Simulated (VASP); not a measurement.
A run of VASP 6.6.1:

File INCAR:

```
PREC = Accurate
ENCUT = 520
EDIFF = 1E-6
ISMEAR = -1
SIGMA = 0.01
LREAL = Auto
LASPH = T
NELM = 120
ALGO = Normal
ISIF = 2
LWAVE = F
LCHARG = T
GGA = CA
LELF = T
LVHAR = T
NELECT = 132.0
NBANDS = 88
GGA_COMPAT = F
```

The input KPOINTS:

```
Automatic mesh
0
Gamma
  1 1 1
  0.25 0.25 0.25
```

File POSCAR:

```
Si15SnC15
1.0
   -4.3797050000      4.3797050000     -4.3797050000
    4.3797050000      4.3797050000      4.3797050000
    4.3797050000     -4.3797050000     -4.3797050000
Si Sn C
15 1 15
Direct
   -0.0003455100     -0.0000094000      0.7506669000
   -0.0234143300      0.2514278900      0.5010482800
   -0.0004049700      0.5028502200      0.2507247700
   -0.0002997900      0.7485396500     -0.0006822700
    0.2511004000     -0.0231076400      0.5010551200
    0.2511013800      0.5028873900      0.0021209500
    0.2510888600      0.7508546700      0.7527441200
    0.5025052500     -0.0000674300      0.2507217300
    0.5025504500      0.2514344300      0.0021217600
    0.5256346300      0.5259657200      0.7756146300
    0.5025905900      0.7543257600      0.5022118500
    0.7481859300      0.0000232600     -0.0006931900
    0.7505290000      0.2514311400      0.7527468500
    0.7539925300      0.5029251900      0.5022114300
    0.7516765900      0.7520173500      0.2533331900
    0.2510932200      0.2514345100      0.2890199000
    0.0033461200      0.2514397900      0.7526027700
    0.0049747600      0.5044514600      0.5027897300
   -0.0019156500      0.7523182700      0.2497787900
    0.2511016700      0.0036742300      0.7526074300
   -0.0185928600     -0.0182504500     -0.0149037500
    0.2510857900      0.5211199900      0.2547837600
    0.2511004200      0.7522836300      0.0011240200
    0.5041172300      0.0053156700      0.5027941300
    0.5207692900      0.2514246000      0.2547830800
    0.4988671200      0.4992020500      0.0003915900
    0.4971964100      0.7505442000      0.7488945300
    0.7519650200     -0.0015810800      0.2497712600
    0.7519483500      0.2514362100      0.0011269800
    0.7502173500      0.4975404000      0.7488999300
    0.7502491300      0.7505865100      0.5002768800
```

Potentials or basis: VASP PAW LDA potentials, release 64 (Si, Sn_d, C).

Run with:

```bash
$ cat potpaw_LDA.64/Si/POTCAR potpaw_LDA.64/Sn_d/POTCAR potpaw_LDA.64/C/POTCAR > POTCAR
$ mpirun -np 1 vasp_std > vasp.out
```

Hardware: 1 thread of Intel Xeon 8481C (shared host).

Estimate the wall time of this run.

Wall time 99 s on 1 thread of Intel Xeon 8481C, with other jobs on the host, peak memory 0.33 GiB. Counts: scf iterations 14, k points 1.
